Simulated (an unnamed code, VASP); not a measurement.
YGa2Au2 in VASP and in the unnamed code

The input POSCAR:

```
YGa2Au2
1.0
    0.0000000000      4.3448300000      0.0000000000
    4.3448300000      0.0000000000      0.0000000000
    2.1724150000      2.1724150000     -5.1240090000
Y Ga Au
1 2 2
Direct
    0.0000000000      0.0000000000      0.0000000000
    0.3750000000      0.3750000000      0.2500000000
    0.6250000000      0.6250000000      0.7500000000
    0.7500000000      0.2500000000      0.5000000000
    0.2500000000      0.7500000000      0.5000000000
```

The input INCAR.step1:

```
SYSTEM = YGa2Au2
PREC = Accurate
ENCUT = 520
ISMEAR = -1
SIGMA = 0.1
LREAL = .False.
LASPH = .True.
NELM = 100
NBANDS = 38
GGA = PE
ALGO = Normal
EDIFF = 1E-4
LWAVE = .True.
LCHARG = .False.
```

Contents of INCAR.step2:

```
SYSTEM = YGa2Au2
PREC = Accurate
ENCUT = 520
EDIFF = 1E-6
ISMEAR = -1
SIGMA = 0.1
LREAL = .False.
LASPH = .True.
NELM = 100
ALGO = Normal
ISIF = 2
LWAVE = .False.
LCHARG = .True.
METAGGA = R2SCAN
LMIXTAU = .True.
LELF = .True.
LVHAR = .True.
NBANDS = 38
ISTART = 1
```

File KPOINTS:

```
regular mesh
0
Gamma
  8 8 8
  0 0 0
```

Input for the unnamed code:

```yaml
crystal:
  lattice:
    - [0.0, 4.34483, 0.0]
    - [4.34483, 0.0, 0.0]
    - [2.172415, 2.172415, -5.124009]
  atoms:
    - { symbol: "Y", position: [0.0, 0.0, 0.0] }
    - { symbol: Ga, position: [0.375, 0.375, 0.25] }
    - { symbol: Ga, position: [0.625, 0.625, 0.75] }
    - { symbol: Au, position: [0.75, 0.25, 0.5] }
    - { symbol: Au, position: [0.25, 0.75, 0.5] }
  symmetry: { tolerance: 0.0003 }
kpoints:
  mp_grid: { grid: [8, 8, 8], shift: [0, 0, 0] }
  band_path:
    path:
      - [0.0, 0.0, 0.0]
      - [0.5, 0.5, 0.5]
      - [0.5, 0.5, 0.25]
      - [0.0, 0.5, 0.0]
      - [0.0, 0.0, 0.0]
      - [0.0, 0.0, -0.5]
      - [0.0, 0.41012564, -0.29493718]
      - [0.0, 0.58987436, 0.29493718]
      - [0.0, 0.0, 0.0]
      - [0.5, 0.5, 0.5]
      - [0.41012564, 0.58987436, 0.5]
    npoints: 6
magnetization:
  spin_polarized: false
scf:
  occupations: { method: fermi_dirac }
  lower_state_search: "off"
  max_iter: 200
hamiltonian:
  pseudopotentials: { kind: paw }
  xc: r2scan
basis:
  ecutwfc: 500
  fft_grid_basis: typed
output:
  forces: true
  stress: true
  eigenvalues: true
  bader: true
  populations: true
  elf: true
  write_potential: true
  volumetric_format: npy
  dos:
    e_range: [-12, 8]
    de: 0.05
    projected: { site_lists: { Au: [Au], Ga: [Ga], "Y": ["Y"] } }
checkpoint:
  read: saved_state
```

Alike in both runs: task single point; functional r2SCAN; k mesh 8 × 8 × 8; no spin polarisation.

|  | VASP | unnamed code |
| --- | --- | --- |
| version | VASP 6.6.1 | unnamed code |
| potentials or method | VASP PAW PBE potentials, release 64 (Y_sv, Ga_d, Au) | PAW plane waves |
| plane-wave cutoff (eV) | 520 | 500 |
| occupations | fermi-dirac, width 0.1 eV | fermi-dirac |
| valence electrons in the cell | 59 | 75 |

The unnamed code gave:

| Property | Result |
| --- | --- |
| pressure (GPa) | 2.9 |
| traceless stress, the component that is largest in VASP (GPa) | -2.87 |
| rms of the force components (eV/Å) | 0.461 |

What did VASP give for the same quantities?

Pressure (GPa): 2.9; traceless stress, the component that is largest in VASP (GPa): -2.90; rms of the force components (eV/Å): 0.468.

VASP's potentials were made for PBE, not for r2SCAN. Atom by atom the forces differ by 0.007 eV/Å (rms over components). VASP's potentials hold 59 valence electrons a cell and the unnamed code's 75, so a difference there can come from the potentials and not from the codes.

Spin-orbit coupling is off throughout.
